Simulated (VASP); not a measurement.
# Si62P (a cell with a defect) in VASP: notebook

Runs on Si62P (a cell with a defect). Level: PBE. Tasks: single point.

All numbers are computed with VASP 6.6.1; they aren't measurements. Logs are shortened: lines on timing, memory, paths and dates and some standing lists are left out, and cuts for length are marked.

### 1 The cell of the first run

The cell holds a defect, 63 atoms: a = 10.860 Å, b = 10.860 Å, c = 10.860 Å, α = 90.00°, β = 90.00°, γ = 90.00°.

### 2 Single point, PBE

INCAR

```
SYSTEM = Si62P
  PREC = Accurate
  ENCUT = 520
  EDIFF = 1E-7
  ISMEAR = 0
  SIGMA = 0.02
  LREAL = Auto
  LASPH = .TRUE.
  NELM = 60
  ALGO = Normal
  ISIF = 2
  LWAVE = .FALSE.
  LCHARG = .FALSE.
  GGA = PE
  NBANDS = 164
  NELECT = 254.0
```

KPOINTS

```
Automatic mesh
0
G
  1 1 1
  0 0 0
```

POSCAR

```
Si62P
1.0
   10.8600000000      0.0000000000      0.0000000000
    0.0000000000     10.8600000000      0.0000000000
    0.0000000000      0.0000000000     10.8600000000
Si P
62 1
Direct
    0.4979181400      0.0024197053      0.0022718232
    0.6202841621      0.1316116943      0.1274331492
    0.7518034991      0.2554212707      0.0068424494
    0.8751953039      0.3844714549      0.1365242173
    0.7515005525      0.0034567219      0.2430307551
    0.8740052486      0.1246942910      0.3749296501
    0.0071304788      0.0000430018     -0.0057127993
    0.1250901473      0.1261205341      0.1262223757
    0.2507598527      0.2497662063      0.0004911602
    0.3737927256      0.3755628913      0.1271586556
    0.5004451197      0.4932516575     -0.0040729282
    0.6211000921      0.6240774401      0.1191867403
    0.7489326888      0.7511925414     -0.0011211786
    0.8757861878      0.8808391344      0.1176105893
    0.2477991713      0.0016514733      0.2551297422
    0.3869041436      0.1135996317      0.3810469613
    0.4988743094      0.2539491713      0.2564171271
    0.6289184162      0.3820968692      0.3779986188
    0.7483909761      0.5192125230      0.2560036832
    0.5228127993     -0.0229500000      0.4931482505
    0.6275276243      0.1199280847      0.6211823204
    0.7513917127      0.2517158379      0.5007081952
    0.8793383057      0.3796725599      0.6201448435
    0.7505243094      0.0016235727      0.7540161142
    0.8773350829      0.1289541436      0.8791638122
    0.0004665746      0.4997742173      0.0036826888
    0.1143942910      0.6252421731      0.1378023941
    0.2434354512      0.7477317680      0.0078011971
    0.3694983425      0.8789334254      0.1269790055
    0.0012691529      0.2514922652      0.2530534991
    0.1304444751      0.3694886740      0.3803978821
    0.2482913444      0.4994071823      0.2537908840
    0.3759214549      0.6264609576      0.3752588398
    0.4979244936      0.7486984346      0.2437652855
    0.6542430939      0.8472218232      0.3567241252
   -0.0089559853     -0.0064592081      0.5026511050
    0.1213822284      0.1228579190      0.6275881215
    0.2572394107      0.2424112339      0.5019880295
    0.3774897790      0.3783291897      0.6270337017
    0.5068934622      0.5096551565      0.5034278085
    0.6309377532      0.6375886740      0.6323906998
    0.8628462247      0.8672759669      0.6295811234
    0.2530185083     -0.0015707182      0.7460102210
    0.3749241252      0.1249648250      0.8738043278
    0.5014074586      0.2467687845      0.7460908840
    0.6285497238      0.3713069061      0.8705955801
    0.7523804788      0.5022000921      0.7474726519
    0.8759521179      0.6238940147      0.8769725599
   -0.0191095764      0.7548424494      0.2551151013
    0.1193630755      0.8727925414      0.3770170350
   -0.0035133517      0.5025797422      0.4865133517
    0.1202672192      0.6198337017      0.6193872007
    0.2479367403      0.7486511050      0.5002469613
    0.3796678637      0.8721965930      0.6211645488
   -0.0028266114      0.2533006446      0.7498862799
    0.1250724678      0.3751183241      0.8761725599
    0.2469147330      0.5022367403      0.7494291897
    0.3696837017      0.6217464088      0.8809577348
    0.4959010129      0.7493964088      0.7561297422
    0.6225998158      0.8771899632      0.8772290055
   -0.0024459484      0.7466671271      0.7466342541
    0.1286337937      0.8707622468      0.8699608656
    0.8200482505      0.6822970534      0.3774217311
```

Potentials or basis: VASP PAW PBE potentials, release 64 (Si, P).

Launch:

```bash
> cat potpaw_PBE.64/Si/POTCAR potpaw_PBE.64/P/POTCAR > POTCAR
> mpirun -np 1 vasp_gam > vasp.out
```

OUTCAR:

```text
SYSTEM = Si62P
   PREC = Accurate
   ENCUT = 520
   EDIFF = 1E-7
   ISMEAR = 0
   LREAL = Auto
   LASPH = .TRUE.
   NELM = 60
   ISIF = 2
   GGA = PE
   NELECT = 254.0

 ion  position               nearest neighbor table
   1  0.498  0.002  0.002-  44 2.35  60 2.35  29 2.36   2 2.36
   2  0.620  0.132  0.127-  17 2.34   5 2.35   3 2.36   1 2.36
   3  0.752  0.255  0.007-   2 2.36  46 2.36  25 2.38   4 2.40
   4  0.875  0.384  0.137-  26 2.35  30 2.36  19 2.39   3 2.40
   5  0.752  0.003  0.243-  14 2.33  35 2.35   2 2.35   6 2.36
   6  0.874  0.125  0.375-  22 2.35   5 2.36  30 2.36  36 2.36
[... 32 lines left out ...]
  39  0.377  0.378  0.627-  45 2.35  57 2.36  38 2.39  40 2.41
  40  0.507  0.510  0.503-  18 2.35  33 2.36  41 2.39  39 2.41
  41  0.631  0.638  0.632-  59 2.33  47 2.34  40 2.39
  42  0.863  0.867  0.630-  24 2.33  61 2.34  36 2.39
  43  0.253  0.998  0.746-  37 2.35  62 2.36  44 2.36  54 2.37
  44  0.375  0.125  0.874-   1 2.35   9 2.36  45 2.36  43 2.36
  45  0.501  0.247  0.746-  39 2.35  44 2.36  46 2.36  21 2.37
  46  0.629  0.371  0.871-  11 2.35  45 2.36   3 2.36  47 2.37
  47  0.752  0.502  0.747-  41 2.34  48 2.35  23 2.36  46 2.37
  48  0.876  0.624  0.877-  61 2.35  47 2.35  26 2.35  13 2.36
[... 13 lines left out ...]
  62  0.129  0.871  0.870-   7 2.35  43 2.36  28 2.36  61 2.37
  63  0.820  0.682  0.377-  49 2.33  19 2.34  35 2.55  51 2.98

  LATTYP: Found a simple cubic cell.
 ALAT       =    10.8600000000

  Lattice vectors:

 A1 = (  10.8600000000,   0.0000000000,   0.0000000000)
 A2 = (   0.0000000000,  10.8600000000,   0.0000000000)
 A3 = (   0.0000000000,   0.0000000000,  10.8600000000)

Analysis of symmetry for initial positions (statically):
=====================================================================
 Subroutine PRICEL returns:
 Original cell was already a primitive cell.

 Routine SETGRP: Setting up the symmetry group for a
 simple cubic supercell.

 Subroutine GETGRP returns: Found  1 space group operations
 (whereof  1 operations were pure point group operations)
 out of a pool of 48 trial point group operations.

The static configuration has the point symmetry C_1 .

Analysis of symmetry for dynamics (positions and initial velocities):
=====================================================================
 Subroutine PRICEL returns:
 Original cell was already a primitive cell.

 Routine SETGRP: Setting up the symmetry group for a
 simple cubic supercell.

 Subroutine GETGRP returns: Found  1 space group operations
 (whereof  1 operations were pure point group operations)
 out of a pool of 48 trial point group operations.

The dynamic configuration has the point symmetry C_1 .

 Subroutine INISYM returns: Found  1 space group operations
 (whereof  1 operations are pure point group operations),
 and found     1 'primitive' translations

----------------------------------------------------------------------------------------

                                     Primitive cell

  volume of cell :    1280.8241

  direct lattice vectors                    reciprocal lattice vectors
    10.860000000  0.000000000  0.000000000     0.092081031  0.000000000  0.000000000
     0.000000000 10.860000000  0.000000000     0.000000000  0.092081031  0.000000000
     0.000000000  0.000000000 10.860000000     0.000000000  0.000000000  0.092081031

  length of vectors
    10.860000000 10.860000000 10.860000000     0.092081031  0.092081031  0.092081031

  position of ions in fractional coordinates (direct lattice)
     0.497918140  0.002419705  0.002271823
     0.620284162  0.131611694  0.127433149
     0.751803499  0.255421271  0.006842449
     0.875195304  0.384471455  0.136524217
     0.751500552  0.003456722  0.243030755
     0.874005249  0.124694291  0.374929650
[... 55 lines left out ...]
     0.128633794  0.870762247  0.869960866
     0.820048251  0.682297053  0.377421731

  ion indices of the primitive-cell ions
   primitive index   ion index
                 1           1
                 2           2
                 3           3
                 4           4
                 5           5
                 6           6
[... 55 lines left out ...]
                62          62
                63          63

----------------------------------------------------------------------------------------

 KPOINTS: Automatic mesh

Automatic generation of k-mesh.
 Grid dimensions read from file:
 generate k-points for:    1    1    1

 Generating k-lattice:

  Cartesian coordinates                     Fractional coordinates (reciprocal lattice)
     0.092081031  0.000000000  0.000000000     1.000000000  0.000000000  0.000000000
     0.000000000  0.092081031  0.000000000     0.000000000  1.000000000  0.000000000
     0.000000000  0.000000000  0.092081031     0.000000000  0.000000000  1.000000000

  Length of vectors
     0.092081031  0.092081031  0.092081031

  Shift w.r.t. Gamma in fractional coordinates (k-lattice)
     0.000000000  0.000000000  0.000000000

 Subroutine IBZKPT returns following result:
 ===========================================

 Found      1 irreducible k-points:

 Following reciprocal coordinates:
            Coordinates               Weight
  0.000000  0.000000  0.000000      1.000000
   k-points           NKPTS =      1   k-points in BZ     NKDIM =      1   number of bands    NBANDS=    164
   number of dos      NEDOS =    301   number of ions     NIONS =     63
   total plane-waves  NPLWV = 592704
   dimension x,y,z NGX =    84 NGY =   84 NGZ =   84
   dimension x,y,z NGXF=   168 NGYF=  168 NGZF=  168
   ions per type =              62   1
   NGX,Y,Z   is equivalent  to a cutoff of  12.86, 12.86, 12.86 a.u.
   NGXF,Y,Z  is equivalent  to a cutoff of  25.72, 25.72, 25.72 a.u.
 SYSTEM =  Si62P
   PREC   = accura    normal or accurate (medium, high low for compatibility)
   ISTART =      0    job   : 0-new  1-cont  2-samecut
   ICHARG =      2    charge: 1-file 2-atom 10-const
   ISPIN  =      1    spin polarized calculation?
   LNONCOLLINEAR =      F non collinear calculations
   LSORBIT =      F    spin-orbit coupling
   LASPH  =      T    aspherical Exc in radial PAW
   ENCUT  =  520.0 eV  38.22 Ry    6.18 a.u.  20.19 20.19 20.19*2*pi/ulx,y,z
   NELM   =     60;   NELMIN=  2; NELMDL= -5     # of ELM steps
   EDIFF  = 0.1E-06   stopping-criterion for ELM
   LREAL  =      T    real-space projection
   EDIFFG = 0.1E-05   stopping-criterion for IOM
   NSW    =      0    number of steps for IOM
   IBRION =     -1    ionic relax: 0-MD 1-quasi-New 2-CG
   NFREE  =      0    steps in history (QN), initial steepest desc. (CG)
   ISIF   =      2    stress and relaxation
   ISYM   =      2    0-nonsym 1-usesym 2-fastsym
   POTIM  = 0.5000    time-step for ionic-motion
   TEBEG  =    0.0;   TEEND  =   0.0 temperature during run
   PSTRESS=    0.0 pullay stress
   NELECT =     254.0000    total number of electrons
   NUPDOWN=      -1.0000    fix difference up-down
   EMIN   =  10.00;   EMAX   =-10.00  energy-range for DOS
   EFERMI =   0.00;   METHOD = LEGACY
   ISMEAR =     0;   SIGMA  =   0.02  broadening in eV -4-tet -1-fermi 0-gaus
   EFERMI_NEDOS =   21; number of points for ismear=-14 and -15
   IALGO  =     38    algorithm
   IMIX   =      4    mixing-type and parameters
     AMIX     =   0.40;   BMIX     =  1.00
     AMIX_MAG =   1.60;   BMIX_MAG =  1.00
  volume/ion in A,a.u.               =      20.33       137.20
  Fermi-wavevector in a.u.,A,eV,Ry     =   0.954677  1.804077 12.400449  0.911407
  Thomas-Fermi vector in A             =   2.083445
   LORBIT       =      0    0 simple, 1 ext, 2 COOP (PROOUT), +10 PAW based schemes
   GGA     = PE    functional components
   LHFCALC =     F    Hartree Fock is set to
   AEXX    =    0.0000 exact exchange contribution
   IVDW    =     0    specifies the selected vdW correction
   LEPSILON=     F    determine dielectric tensor
   LRPA    =     F    only Hartree local field effects (RPA)
 non-spin polarized calculation
 Gauss-broadening in eV      SIGMA  =   0.02
  energy-cutoff  :      520.00
  volume of cell :     1280.82
 maximum number of plane-waves:     17229
 NGX is ok and might be reduce to    84

 number of electron     253.9999997 magnetization

 Free energy of the ion-electron system (eV)
  ---------------------------------------------------
  ext. energy  EPLUGINS =         0.00000000
  ---------------------------------------------------
  free energy    TOTEN  =      -326.07408307 eV

  energy without entropy =     -326.07408307  energy(sigma->0) =     -326.07408307

 E-fermi :   6.1092     XC(G=0):  -9.3651

 val. band max:        5.9724625675   @ k =   0.0000   0.0000   0.0000
 cond. band min:       6.2099161385   @ k =   0.0000   0.0000   0.0000
 fundamental gap:      0.2374535710
 Fermi energy:         6.1091674288

 k-point     1 :       0.0000    0.0000    0.0000
  band No.  band energies     occupation
      1      -6.2791      2.00000
      2      -5.6304      2.00000
      3      -5.1501      2.00000
      4      -5.1332      2.00000
      5      -5.1227      2.00000
      6      -5.0969      2.00000
[... 131 lines left out ...]
    138       6.9238      0.00000
    139       6.9324      0.00000
 [bands above 139 left out]

------------------------ aborting loop because EDIFF is reached ----------------------------------------

  FORCE on cell =-STRESS in cart. coord.  units (eV):
  Direction    XX          YY          ZZ          XY          YZ          ZX
  --------------------------------------------------------------------------------------
  -------------------------------------------------------------------------------------
  Total       15.1798343     15.1982157     25.5163975     -4.7692182     -3.1933378      2.2877783
  in kB       18.9883897     19.0113830     31.9183525     -5.9657947     -3.9945325      2.8617721
  external PRESSURE =      23.3060417 kB  Pullay stress =       0.0000000 kB

 VOLUME and BASIS-vectors are now :
 -----------------------------------------------------------------------------
  energy-cutoff  :      520.00
  volume of cell :     1280.82
      direct lattice vectors                 reciprocal lattice vectors
    10.860000000  0.000000000  0.000000000     0.092081031  0.000000000  0.000000000
     0.000000000 10.860000000  0.000000000     0.000000000  0.092081031  0.000000000
     0.000000000  0.000000000 10.860000000     0.000000000  0.000000000  0.092081031

 POSITION                                       TOTAL-FORCE (eV/Angst)
 -----------------------------------------------------------------------------------
      5.40739      0.02628      0.02467        -0.006620      0.006278      0.009526
      6.73629      1.42930      1.38392         0.006962     -0.002050      0.002481
      8.16459      2.77387      0.07431         0.004016      0.008607      0.010311
      9.50462      4.17536      1.48265         0.006115      0.005212      0.003851
      8.16130      0.03754      2.63931         0.003321     -0.007898      0.005328
      9.49170      1.35418      4.07174        -0.006965     -0.001483      0.002251
[... 55 lines left out ...]
      1.39696      9.45648      9.44778         0.000759      0.006273      0.003370
      8.90572      7.40975      4.09880         0.020502     -0.084572     -0.078475
 -----------------------------------------------------------------------------------
    total drift:                               -0.010162      0.022433      0.008270

  FREE ENERGIE OF THE ION-ELECTRON SYSTEM (eV)
  ---------------------------------------------------
  free  energy   TOTEN  =      -326.0740830710 eV

  energy  without entropy=     -326.0740830710  energy(sigma->0) =     -326.07408307
```

Run time: 5.9 min. Hardware: 1 thread of Intel Xeon Platinum 8259CL at 2.50GHz (Skylake/Cascade Lake), shared host; peak memory 1 GiB.

What came out:

| Quantity | Value |
| --- | --- |
| Free energy | -326.0741 eV |
| Largest force | 0.117 eV/Å |

Forces in eV/Å, atoms in the order of the input:
```
Si  -0.007  0.006  0.010
Si   0.007 -0.002  0.002
Si   0.004  0.009  0.010
Si   0.006  0.005  0.004
Si   0.003 -0.008  0.005
Si  -0.007 -0.001  0.002
Si   0.000  0.001  0.006
Si  -0.001  0.003  0.006
Si   0.002 -0.002  0.001
Si  -0.001 -0.003  0.000
Si  -0.006  0.000 -0.007
Si  -0.016  0.002 -0.021
Si   0.000  0.001  0.000
Si  -0.001 -0.005 -0.004
Si  -0.010  0.000  0.015
Si  -0.001  0.000  0.002
Si   0.002 -0.004  0.001
Si  -0.004  0.001 -0.006
Si  -0.020  0.016 -0.017
Si   0.005 -0.003 -0.004
Si   0.000  0.001 -0.003
Si   0.000  0.004 -0.002
Si   0.004  0.001 -0.002
Si  -0.005  0.028  0.029
Si   0.004  0.015  0.013
Si   0.003 -0.003  0.002
Si   0.020 -0.007 -0.015
Si   0.012  0.005 -0.008
Si  -0.007  0.007  0.006
Si   0.001  0.001  0.009
Si  -0.006  0.005  0.000
Si   0.001 -0.005  0.004
Si  -0.003  0.004 -0.001
Si  -0.008 -0.005 -0.008
Si   0.006 -0.030 -0.015
Si  -0.012 -0.005  0.003
Si  -0.001 -0.002 -0.005
Si  -0.002  0.009 -0.002
Si  -0.002  0.003  0.004
Si   0.002  0.003 -0.007
Si   0.005 -0.007  0.013
Si  -0.009  0.021  0.050
Si   0.004  0.003 -0.003
Si   0.000  0.001 -0.004
Si   0.001 -0.002 -0.006
Si  -0.006 -0.001  0.000
Si   0.013 -0.001  0.004
Si   0.004  0.001  0.006
Si   0.005 -0.021 -0.016
Si  -0.012 -0.010  0.007
Si  -0.001  0.014  0.004
Si   0.000  0.003  0.005
Si   0.000  0.001  0.003
Si   0.000  0.004 -0.003
Si   0.000  0.003 -0.004
Si   0.001 -0.002  0.001
Si  -0.005  0.008  0.001
Si   0.006  0.000 -0.009
Si   0.009  0.012 -0.002
Si  -0.002  0.008  0.009
Si   0.005  0.002  0.010
Si   0.001  0.006  0.003
P    0.021 -0.085 -0.078
```

Levels at points of the mesh, in eV from the Fermi level:
| k point | band 124 | band 125 | band 126 | band 127 | band 128 | band 129 | band 130 | band 131 |
| --- | --- | --- | --- | --- | --- | --- | --- | --- |
| (0.00, 0.00, 0.00) | -0.77 | -0.72 | -0.29 | -0.14 | 0.10 | 0.21 | 0.32 | 0.38 |

Caveat: the k points lie up to 0.58 Å⁻¹ apart; the cell carries a net charge on a neutralising background, which shifts energy and pressure; the cell is charged against a uniform background, so pressure and absolute levels hang on convention.

(Continued in part 2 of 2.)
